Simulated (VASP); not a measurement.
Input of a VASP 6.6.1 run:

Contents of INCAR:

```
SYSTEM = Ga
  ALGO = Normal
  EDIFF = 1E-8
  ENCUT = 400
  GGA = PS
  GGA_COMPAT = .False.
  ISIF = 2
  ISMEAR = -1
  LASPH = .True.
  LCHARG = .False.
  LEFG = .True.
  LREAL = .False.
  LWAVE = .False.
  NBANDS = 20
  NELM = 120
  PREC = Accurate
  SIGMA = 0.03
```

File KPOINTS:

```
k-points
0
Gamma
  14 14 11
  0 0 0
```

Contents of POSCAR:

```
Ga
1.0
    1.3830000000     -4.0265000000      0.0000000000
    1.3830000000      4.0265000000      0.0000000000
   -0.1174500000      0.0000000000      3.3632293000
Ga
2
Direct
    0.8690000000      0.1310000000      0.2500000000
    0.1310000000      0.8690000000      0.7500000000
```

Potentials or basis: VASP PAW PBE potentials, release 64 (Ga_d).

Command:

```console
$ cat potpaw_PBE.64/Ga_d/POTCAR > POTCAR
$ mpirun -np 1 vasp_std > vasp.out
```

**Question.** What does it give for the band gap on the k mesh?

**Answer.** Zero (bands 13 and 14 overlap by 7.82 eV).

**Question.** Estimate the largest force.

**Answer.** 0.167 eV/Å.

Stress tensor (GPa, compression positive):
```
-2.69  0.00 -0.03
 0.00 -2.50  0.00
-0.03  0.00 -3.17
```

Caveat: the cell differs from its parent crystal (zz strain of +1 %); without QUAD_EFG the Cq values of the log hold for a quadrupole moment of 1 mb, not for the nuclei; the PAW data sets were made with another functional, which shifts forces and pressure a little.

The VASP run behind this (2 atoms in its input) needed 5 min of wall time on one MPI rank of Intel Xeon Platinum 8259CL (Skylake/Cascade Lake). The host was shared with other jobs.
